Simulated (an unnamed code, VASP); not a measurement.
**Two plane-wave programs on NaH**

POSCAR

```
NaH
1.0
    0.0745316345      2.5969210614      2.5969210614
    2.5969210614      0.0745316345      2.5969210614
    2.5969210614      2.5969210614      0.0745316345
Na H
1 1
Direct
    0.0029101844      0.0029101844      0.0029101844
    0.2470898156      0.2470898156      0.2470898156
```

Contents of INCAR.step1:

```
PREC = Accurate
ENCUT = 520
ISMEAR = 0
SIGMA = 0.01
LREAL = False
LASPH = True
NELM = 60
NBANDS = 11
GGA = PE
ALGO = Normal
EDIFF = 1E-4
LWAVE = True
LCHARG = False
```

The input INCAR.step2:

```
PREC = Accurate
ENCUT = 520
EDIFF = 1E-7
ISMEAR = 0
SIGMA = 0.01
LREAL = False
LASPH = True
NELM = 60
ALGO = Normal
ISIF = 2
LWAVE = False
LCHARG = True
METAGGA = R2SCAN
LMIXTAU = True
LELF = True
LVHAR = True
NBANDS = 11
ISTART = 1
```

The input KPOINTS:

```
regular mesh
0
Gamma
  8 8 8
```

Input for the unnamed code:

```yaml
crystal:
  lattice:
    - [0.0745316345, 2.5969210614, 2.5969210614]
    - [2.5969210614, 0.0745316345, 2.5969210614]
    - [2.5969210614, 2.5969210614, 0.0745316345]
  atoms:
    - { symbol: Na, position: [0.0029101844, 0.0029101844, 0.0029101844] }
    - { symbol: H, position: [0.2470898156, 0.2470898156, 0.2470898156] }
kpoints:
  mp_grid: { grid: [8, 8, 8] }
  band_path:
    path:
      - [0.0, 0.0, 0.0]
      - [-0.5, -0.5, 0.0]
      - [-0.375, -0.375, 0.25]
      - [-0.375, 0.0, 0.375]
      - [0.0, 0.0, 0.5]
      - [-0.5, -0.25, 0.25]
      - [0.239583, -0.5, -0.239583]
      - [0.5, 0.5, 0.5]
    npoints: 1
hamiltonian:
  xc: r2scan
scf:
  occupations: { method: fixed }
  n_extra_bands: 4
output:
  forces: true
  stress: true
  eigenvalues: true
```

Change from the starting cell: epitaxial_111 strain -2.9%.

Alike in both runs: task single point; functional r2SCAN; k mesh 8 × 8 × 8; no spin polarisation.

```csv
,VASP,unnamed code
version,VASP 6.6.1,unnamed code
potentials or method,"VASP PAW PBE potentials, release 64 (Na_pv, H)","plane waves, PAW"
plane-wave cutoff (eV),520,500
occupations,"gaussian, width 0.01 eV",fixed
valence electrons in the cell,8,10
```

The unnamed code gave:

- gap on the k mesh at the Fermi level (eV): 3.88
- pressure (GPa): 0.8
- traceless stress, the component that is largest in VASP (GPa): -0.43
- rms of the force components (eV/Å): 0.001

Problem. Estimate VASP's values.

Solution. gap on the k mesh at the Fermi level (eV): 3.88; pressure (GPa): 0.7; traceless stress, the component that is largest in VASP (GPa): -0.43; rms of the force components (eV/Å): 0.004.

VASP's potentials were made for PBE, not for r2SCAN. Atom by atom the forces differ by 0.004 eV/Å (rms over components). VASP's potentials hold 8 valence electrons a cell and the unnamed code's 10, so a difference there can come from the potentials and not from the codes.

Time and hardware:

|  | unnamed code | VASP |
| --- | --- | --- |
| wall time | 3.3 s | not given |
| run on | 4 threads | 1 core |
| processor | not recorded | Intel Xeon Platinum 8488C (Sapphire Rapids) |
| launch command | `dft run input.yaml --threads 4 --pin off --max-ram 3686MiB --backend cpu --events-out ev --progress --plain --runs-dir out` | `mpirun -np 1 vasp_std > vasp.out` |

Each run was timed once on a shared host, so it is rough. A run may also have computed things that aren't shown. The unnamed code was a development build. These times show the scale of the cost.
